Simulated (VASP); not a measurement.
# TmHOs in VASP: a series of runs

TmHOs is run at these levels: PBE; tasks: single point.

All numbers are computed with VASP 6.6.1; they aren't measurements. Logs are shortened: lines on timing, memory, paths and dates and some standing lists are left out, and cuts for length are marked.

## 1. The cell of the first run

The structure is tetragonal, space group P4/mmm (No. 123). Conventional cell: a = 3.455 Å, b = 3.455 Å, c = 3.487 Å, α = 90.00°, β = 90.00°, γ = 90.00°. Tm (site symmetry 4/mmm) has 4 H at 2.44 Å and 8 Os at 3.00 Å within 3.2 Å. Within 2.3 Å of H (site symmetry 4/mmm) lie 2 Os at 1.74 Å. Within 2.3 Å of Os (site symmetry 4/mmm) lie 2 H at 1.74 Å.

The cell was built from a structure type or drawn by symmetry, and may not be a known phase.

## 2. Single point, PBE

INCAR reads:

```
SYSTEM = TmHOs
ALGO     = Normal         ! electronic algorithm
EDIFF    = 1E-6           ! SCF threshold, eV
ENCUT    = 600            ! plane-wave cutoff, eV
GGA      = PE             ! functional
GGA_COMPAT= .FALSE.      
ISIF     = 2              ! what is computed and relaxed
ISMEAR   = 0              ! smearing method
LASPH    = .TRUE.         ! aspherical terms in the spheres
LCHARG   = .FALSE.        ! write CHGCAR
LMAXMIX  = 6              ! l up to which the mixer works
LREAL    = .FALSE.        ! projectors in reciprocal space
LWAVE    = .FALSE.        ! write WAVECAR
NBANDS   = 16             ! bands
NELM     = 200            ! most SCF steps
PREC     = Accurate       ! precision mode
SIGMA    = 0.2            ! smearing width, eV
```

KPOINTS reads:

```
k-points
0
G
  5 5 5
  0 0 0
```

POSCAR reads:

```
TmHOs
1.0
    3.4550438472      0.0000000000      0.0000000000
    0.0000000000      3.4550438472      0.0000000000
    0.0000000000      0.0000000000      3.4868644557
Tm H Os
1 1 1
Direct
    0.0000000000      0.0000000000      0.5000000000
    0.5000000000      0.5000000000      0.5000000000
    0.5000000000      0.5000000000      0.0000000000
```

Potentials or basis: VASP PAW PBE potentials, release 64 (Tm_3, H, Os), 4f in core.

On the command line:

```
$ cat potpaw_PBE.64/Tm_3/POTCAR potpaw_PBE.64/H/POTCAR potpaw_PBE.64/Os/POTCAR > POTCAR
$ mpirun -np 1 vasp_std > vasp.out
```

OUTCAR:

```text
SYSTEM = TmHOs
   EDIFF = 1E-6
   ENCUT = 600
   GGA = PE
   ISIF = 2
   ISMEAR = 0
   LASPH = .TRUE.
   LREAL = .FALSE.
   NELM = 200
   PREC = Accurate

 ion  position               nearest neighbor table
   1  0.000  0.000  0.500-   3 3.00   3 3.00   3 3.00   3 3.00   3 3.00   3 3.00   3 3.00   3 3.00

   2  0.500  0.500  0.500-   3 1.74   3 1.74
   3  0.500  0.500  0.000-   2 1.74   2 1.74   1 3.00   1 3.00   1 3.00   1 3.00   1 3.00   1 3.00
                             1 3.00   1 3.00

  LATTYP: Found a simple tetragonal cell.
 ALAT       =     3.4550438472
 C/A-ratio  =     1.0092099000

  Lattice vectors:

 A1 = (   3.4550438472,   0.0000000000,   0.0000000000)
 A2 = (   0.0000000000,   3.4550438472,   0.0000000000)
 A3 = (   0.0000000000,   0.0000000000,   3.4868644557)

Analysis of symmetry for initial positions (statically):
=====================================================================
 Subroutine PRICEL returns:
 Original cell was already a primitive cell.

 Routine SETGRP: Setting up the symmetry group for a
 simple tetragonal supercell.

 Subroutine GETGRP returns: Found 16 space group operations
 (whereof 16 operations were pure point group operations)
 out of a pool of 16 trial point group operations.

The static configuration has the point symmetry D_4h.

Analysis of symmetry for dynamics (positions and initial velocities):
=====================================================================
 Subroutine PRICEL returns:
 Original cell was already a primitive cell.

 Routine SETGRP: Setting up the symmetry group for a
 simple tetragonal supercell.

 Subroutine GETGRP returns: Found 16 space group operations
 (whereof 16 operations were pure point group operations)
 out of a pool of 16 trial point group operations.

The dynamic configuration has the point symmetry D_4h.

 Subroutine INISYM returns: Found 16 space group operations
 (whereof 16 operations are pure point group operations),
 and found     1 'primitive' translations

----------------------------------------------------------------------------------------

                                     Primitive cell

  volume of cell :      41.6238

  direct lattice vectors                    reciprocal lattice vectors
     3.455043847  0.000000000  0.000000000     0.289431927  0.000000000  0.000000000
     0.000000000  3.455043847  0.000000000     0.000000000  0.289431927  0.000000000
     0.000000000  0.000000000  3.486864456     0.000000000  0.000000000  0.286790615

  length of vectors
     3.455043847  3.455043847  3.486864456     0.289431927  0.289431927  0.286790615

  position of ions in fractional coordinates (direct lattice)
     0.000000000  0.000000000  0.500000000
     0.500000000  0.500000000  0.500000000
     0.500000000  0.500000000  0.000000000

  ion indices of the primitive-cell ions
   primitive index   ion index
                 1           1
                 2           2
                 3           3

----------------------------------------------------------------------------------------

 KPOINTS: k-points

Automatic generation of k-mesh.
 Grid dimensions read from file:
 generate k-points for:    5    5    5

 Generating k-lattice:

  Cartesian coordinates                     Fractional coordinates (reciprocal lattice)
     0.057886385  0.000000000  0.000000000     0.200000000  0.000000000  0.000000000
     0.000000000  0.057886385  0.000000000     0.000000000  0.200000000  0.000000000
     0.000000000  0.000000000  0.057358123     0.000000000  0.000000000  0.200000000

  Length of vectors
     0.057886385  0.057886385  0.057358123

  Shift w.r.t. Gamma in fractional coordinates (k-lattice)
     0.000000000  0.000000000  0.000000000

 Subroutine IBZKPT returns following result:
 ===========================================

 Found     18 irreducible k-points:

 Following reciprocal coordinates:
            Coordinates               Weight
  0.000000  0.000000  0.000000      1.000000
  0.200000  0.000000  0.000000      4.000000
  0.400000  0.000000  0.000000      4.000000
  0.200000  0.200000  0.000000      4.000000
  0.400000  0.200000  0.000000      8.000000
  0.400000  0.400000  0.000000      4.000000
[... 10 lines left out ...]
  0.400000  0.200000  0.400000     16.000000
  0.400000  0.400000  0.400000      8.000000
   k-points           NKPTS =     18   k-points in BZ     NKDIM =     18   number of bands    NBANDS=     16
   number of dos      NEDOS =    301   number of ions     NIONS =      3
   total plane-waves  NPLWV =  21952
   dimension x,y,z NGX =    28 NGY =   28 NGZ =   28
   dimension x,y,z NGXF=    56 NGYF=   56 NGZF=   56
   ions per type =               1   1   1
   NGX,Y,Z   is equivalent  to a cutoff of  13.47, 13.47, 13.35 a.u.
   NGXF,Y,Z  is equivalent  to a cutoff of  26.95, 26.95, 26.70 a.u.
 SYSTEM =  TmHOs
   PREC   = accura    normal or accurate (medium, high low for compatibility)
   ISTART =      0    job   : 0-new  1-cont  2-samecut
   ICHARG =      2    charge: 1-file 2-atom 10-const
   ISPIN  =      1    spin polarized calculation?
   LNONCOLLINEAR =      F non collinear calculations
   LSORBIT =      F    spin-orbit coupling
   LASPH  =      T    aspherical Exc in radial PAW
   ENCUT  =  600.0 eV  44.10 Ry    6.64 a.u.   6.90  6.90  6.96*2*pi/ulx,y,z
   NELM   =    200;   NELMIN=  2; NELMDL= -5     # of ELM steps
   EDIFF  = 0.1E-05   stopping-criterion for ELM
   LREAL  =      F    real-space projection
[... 7 lines left out ...]
   TEBEG  =    0.0;   TEEND  =   0.0 temperature during run
   PSTRESS=    0.0 pullay stress
   NELECT =      18.0000    total number of electrons
   NUPDOWN=      -1.0000    fix difference up-down
   EMIN   =  10.00;   EMAX   =-10.00  energy-range for DOS
   EFERMI =   0.00;   METHOD = LEGACY
   ISMEAR =     0;   SIGMA  =   0.20  broadening in eV -4-tet -1-fermi 0-gaus
   EFERMI_NEDOS =   21; number of points for ismear=-14 and -15
   IALGO  =     38    algorithm
   IMIX   =      4    mixing-type and parameters
     AMIX     =   0.40;   BMIX     =  1.00
     AMIX_MAG =   1.60;   BMIX_MAG =  1.00
  volume/ion in A,a.u.               =      13.87        93.63
  Fermi-wavevector in a.u.,A,eV,Ry     =   1.237993  2.339468 20.852659  1.532627
  Thomas-Fermi vector in A             =   2.372537
   LORBIT       =      0    0 simple, 1 ext, 2 COOP (PROOUT), +10 PAW based schemes
   GGA     = PE    functional components
   LHFCALC =     F    Hartree Fock is set to
   AEXX    =    0.0000 exact exchange contribution
   IVDW    =     0    specifies the selected vdW correction
   LEPSILON=     F    determine dielectric tensor
   LRPA    =     F    only Hartree local field effects (RPA)
 non-spin polarized calculation
 Gauss-broadening in eV      SIGMA  =   0.20
  energy-cutoff  :      600.00
  volume of cell :       41.62
 maximum number of plane-waves:      1398
 NGX is ok and might be reduce to    28
   NGX = 13   NGY = 13   NGZ = 13

 number of electron      18.0000002 magnetization

 Free energy of the ion-electron system (eV)
  ---------------------------------------------------
  ext. energy  EPLUGINS =         0.00000000
  ---------------------------------------------------
  free energy    TOTEN  =       -19.79748302 eV

  energy without entropy =      -19.76647651  energy(sigma->0) =      -19.78197977

 E-fermi :   4.9148     XC(G=0): -11.8644

 val. band max:        4.8244204472   @ k =   0.4000   0.0000   0.4000
 cond. band min:       4.9823525848   @ k =   0.0000   0.0000   0.4000
 fundamental gap:      0.1579321376
 Fermi energy:         4.9147531776

 k-point     1 :       0.0000    0.0000    0.0000
  band No.  band energies     occupation
      1     -19.4053      2.00000
      2     -19.4053      2.00000
      3     -19.2594      2.00000
      4      -5.1328      2.00000
      5      -0.1790      2.00000
      6       1.5680      2.00000
[... 8 lines left out ...]
     15      12.0595      0.00000
     16      12.0988      0.00000

 k-point     2 :       0.2000    0.0000    0.0000
  band No.  band energies     occupation
      1     -19.5578      2.00000
      2     -19.3966      2.00000
      3     -19.2522      2.00000
      4      -4.6675      2.00000
      5       0.2784      2.00000
      6       1.9856      2.00000
[... 8 lines left out ...]
     15      11.5594      0.00000
     16      15.4486      0.00000

 k-point     3 :       0.4000    0.0000    0.0000
  band No.  band energies     occupation
      1     -19.7934      2.00000
      2     -19.3826      2.00000
      3     -19.2406      2.00000
      4      -3.8465      2.00000
      5       1.4671      2.00000
      6       2.4133      2.00000
[... 8 lines left out ...]
     15      11.5795      0.00000
     16      16.4572      0.00000

 k-point     4 :       0.2000    0.2000    0.0000
  band No.  band energies     occupation
      1     -19.5584      2.00000
      2     -19.5191      2.00000
      3     -19.2426      2.00000
      4      -4.4031      2.00000
      5       0.7149      2.00000
      6       2.4937      2.00000
[... 8 lines left out ...]
     15      12.3570      0.00000
     16      13.6916      0.00000
[... 210 lines left out ...]
 k-point    16 :       0.2000    0.2000    0.4000
  band No.  band energies     occupation
      1     -19.5372      2.00000
      2     -19.5068      2.00000
      3     -19.5046      2.00000
      4      -1.6917      2.00000
      5       1.7715      2.00000
      6       2.2643      2.00000
[... 8 lines left out ...]
     15      11.4495      0.00000
     16      13.5520      0.00000

 k-point    17 :       0.4000    0.2000    0.4000
  band No.  band energies     occupation
      1     -19.7100      2.00000
      2     -19.5050      2.00000
      3     -19.4817      2.00000
      4      -1.1512      2.00000
      5       1.5095      2.00000
      6       1.8615      2.00000
[... 8 lines left out ...]
     15      12.4435      0.00000
     16      13.4253      0.00000

 k-point    18 :       0.4000    0.4000    0.4000
  band No.  band energies     occupation
      1     -19.6855      2.00000
      2     -19.6842      2.00000
      3     -19.4900      2.00000
      4      -1.4652      2.00000
      5       2.2421      2.00000
      6       2.5785      2.00000
[... 8 lines left out ...]
     15      12.6279      0.00000
     16      13.1105      0.00000

------------------------ aborting loop because EDIFF is reached ----------------------------------------

  FORCE on cell =-STRESS in cart. coord.  units (eV):
  Direction    XX          YY          ZZ          XY          YZ          ZX
  --------------------------------------------------------------------------------------
  -------------------------------------------------------------------------------------
  Total        0.2557791      0.2557791      0.3361479      0.0000000      0.0000000      0.0000000
  in kB        9.8454037      9.8454037     12.9389438      0.0000000      0.0000000      0.0000000
  external PRESSURE =      10.8765837 kB  Pullay stress =       0.0000000 kB

 VOLUME and BASIS-vectors are now :
 -----------------------------------------------------------------------------
  energy-cutoff  :      600.00
  volume of cell :       41.62
      direct lattice vectors                 reciprocal lattice vectors
     3.455043847  0.000000000  0.000000000     0.289431927  0.000000000  0.000000000
     0.000000000  3.455043847  0.000000000     0.000000000  0.289431927  0.000000000
     0.000000000  0.000000000  3.486864456     0.000000000  0.000000000  0.286790615

 POSITION                                       TOTAL-FORCE (eV/Angst)
 -----------------------------------------------------------------------------------
      0.00000      0.00000      1.74343         0.000000      0.000000      0.000000
      1.72752      1.72752      1.74343         0.000000      0.000000      0.000000
      1.72752      1.72752      0.00000         0.000000      0.000000      0.000000
 -----------------------------------------------------------------------------------
    total drift:                                0.000000      0.000000     -0.000000

  FREE ENERGIE OF THE ION-ELECTRON SYSTEM (eV)
  ---------------------------------------------------
  free  energy   TOTEN  =       -19.7974830196 eV

  energy  without entropy=      -19.7664765124  energy(sigma->0) =      -19.78197977
```

Wall time 9.9 s (1 thread of Intel Xeon Platinum 8488C (Sapphire Rapids), shared host); peak memory 0.17 GiB.

Results:

- Free energy: -19.7975 eV
- Pressure: 1.1 GPa
- Band gap on the k mesh: zero (filled and empty bands touch)

Levels at points of the mesh, in eV from the Fermi level:
```
           k point  band 6  band 7  band 8  band 9  band 10  band 11  band 12  band 13
(0.00, 0.00, 0.00)   -3.35   -0.90   -0.90   -0.43     3.21     3.37     6.86     7.10
```

Caveat: the k points lie up to 0.36 Å⁻¹ apart; spin-orbit coupling is left out, which moves the levels of the heavy elements; the 4f electrons are frozen in the core, so they carry no moment and show no levels. Spin polarisation is off, so any magnetic state and its effect on volume and gap are missing.

## 3. Single point, PBE

This run uses another cell than the first one, of 13.26 Å³/atom.

INCAR reads:

```
  PREC = Accurate
  ENCUT = 600
  EDIFF = 1E-6
  ISMEAR = 0
  SIGMA = 0.2
  LREAL = False
  LASPH = True
  NELM = 200
  ALGO = Normal
  ISIF = 2
  LWAVE = False
  LCHARG = False
  GGA = PE
  NBANDS = 16
  GGA_COMPAT = False
  LMAXMIX = 6
```

KPOINTS reads:

```
Automatic mesh
0
Gamma
  6 6 5
```

POSCAR reads:

```
TmHOs
1.0
    3.0825817133      0.0000000000      0.0000000000
    0.0000000000      3.0825817133      0.0000000000
    0.0000000000      0.0000000000      4.1852240769
Tm H Os
1 1 1
Direct
    0.0000000000      0.0000000000      0.8136354186
    0.0000000000      0.0000000000      0.3152250999
    0.5000000000      0.5000000000      0.3148492816
```

Potentials or basis: VASP PAW PBE potentials, release 64 (Tm_3, H, Os), 4f in core.

On the command line:

```
$ cat potpaw_PBE.64/Tm_3/POTCAR potpaw_PBE.64/H/POTCAR potpaw_PBE.64/Os/POTCAR > POTCAR
$ mpirun -np 1 vasp_std > vasp.out
```

OUTCAR:

```text
PREC = Accurate
   ENCUT = 600
   EDIFF = 1E-6
   ISMEAR = 0
   LREAL = False
   LASPH = True
   NELM = 200
   ISIF = 2
   GGA = PE

 ion  position               nearest neighbor table
   1  0.000  0.000  0.814-   2 2.09   2 2.10   3 3.02   3 3.02   3 3.02   3 3.02   3 3.03   3 3.03
                             3 3.03   3 3.03
   2  0.000  0.000  0.315-   1 2.09   1 2.10
   3  0.500  0.500  0.315-   1 3.02   1 3.02   1 3.02   1 3.02   1 3.03   1 3.03   1 3.03   1 3.03

  LATTYP: Found a simple tetragonal cell.
 ALAT       =     3.0825817133
 C/A-ratio  =     1.3577009358
[... 650 lines left out ...]

  FORCE on cell =-STRESS in cart. coord.  units (eV):
  Direction    XX          YY          ZZ          XY          YZ          ZX
  --------------------------------------------------------------------------------------
  -------------------------------------------------------------------------------------
  Total        0.0796770      0.0796770      0.1647742      0.0000000      0.0000000      0.0000000
  in kB        3.2099315      3.2099315      6.6382250      0.0000000      0.0000000      0.0000000
  external PRESSURE =       4.3526960 kB  Pullay stress =       0.0000000 kB

 VOLUME and BASIS-vectors are now :
 -----------------------------------------------------------------------------
  energy-cutoff  :      600.00
  volume of cell :       39.77
      direct lattice vectors                 reciprocal lattice vectors
     3.082581713  0.000000000  0.000000000     0.324403404  0.000000000  0.000000000
     0.000000000  3.082581713  0.000000000     0.000000000  0.324403404  0.000000000
     0.000000000  0.000000000  4.185224077     0.000000000  0.000000000  0.238935833

 POSITION                                       TOTAL-FORCE (eV/Angst)
 -----------------------------------------------------------------------------------
      0.00000      0.00000      3.40525        -0.000000      0.000000      0.072190
      0.00000      0.00000      1.31929         0.000000      0.000000     -0.062171
      1.54129      1.54129      1.31771         0.000000     -0.000000     -0.010019
 -----------------------------------------------------------------------------------
    total drift:                               -0.000000     -0.000000     -0.000060

  FREE ENERGIE OF THE ION-ELECTRON SYSTEM (eV)
  ---------------------------------------------------
  free  energy   TOTEN  =       -19.0906249259 eV

  energy  without entropy=      -19.0594819427  energy(sigma->0) =      -19.07505343
```

OSZICAR:

```text
N       E                     dE             d eps       ncg     rms          rms(c)
DAV:   1     0.955985911010E+02    0.95599E+02   -0.81643E+03   960   0.122E+03
DAV:   2    -0.121246923263E+02   -0.10772E+03   -0.10092E+03   976   0.348E+02
DAV:   3    -0.199743851430E+02   -0.78497E+01   -0.72201E+01  1512   0.662E+01
DAV:   4    -0.201414452048E+02   -0.16706E+00   -0.16664E+00  1072   0.104E+01
DAV:   5    -0.201458656432E+02   -0.44204E-02   -0.44190E-02  1424   0.172E+00    0.370E+01
DAV:   6    -0.197150694995E+02    0.43080E+00   -0.62061E+00  1600   0.165E+01    0.117E+01
DAV:   7    -0.192589040513E+02    0.45617E+00   -0.34234E+00  1576   0.132E+01    0.140E+01
DAV:   8    -0.190899112998E+02    0.16899E+00   -0.44865E-01  1464   0.510E+00    0.144E+00
DAV:   9    -0.190913865315E+02   -0.14752E-02   -0.23197E-02  1120   0.108E+00    0.383E-01
DAV:  10    -0.190906250062E+02    0.76153E-03   -0.15226E-03  1472   0.329E-01    0.155E-01
DAV:  11    -0.190906229718E+02    0.20344E-05   -0.14649E-04  1208   0.944E-02    0.394E-02
DAV:  12    -0.190906251652E+02   -0.21934E-05   -0.54796E-06  1176   0.217E-02    0.470E-03
DAV:  13    -0.190906249259E+02    0.23924E-06   -0.55937E-07   648   0.710E-03
   1 F= -.19090625E+02 E0= -.19075053E+02  d E =-.311430E-01
```

Wall time 18 s (1 thread of Intel Xeon Platinum 8488C (Sapphire Rapids), shared host); peak memory 0.19 GiB.

Results:

| Quantity | Value |
| --- | --- |
| Free energy | -19.0906 eV |
| Pressure | 0.4 GPa |
| Largest force | 0.072 eV/Å |
| Band gap on the k mesh | zero (bands 9 and 10 overlap by 2.42 eV) |

Forces in eV/Å, atoms in the order of the input:
```
Tm   0.000  0.000  0.072
H    0.000  0.000 -0.062
Os   0.000  0.000 -0.010
```

Caveat: spin-orbit coupling is left out, which moves the levels of the heavy elements; the 4f electrons are frozen in the core, so they carry no moment and show no levels.

(Continued in part 2 of 2.)
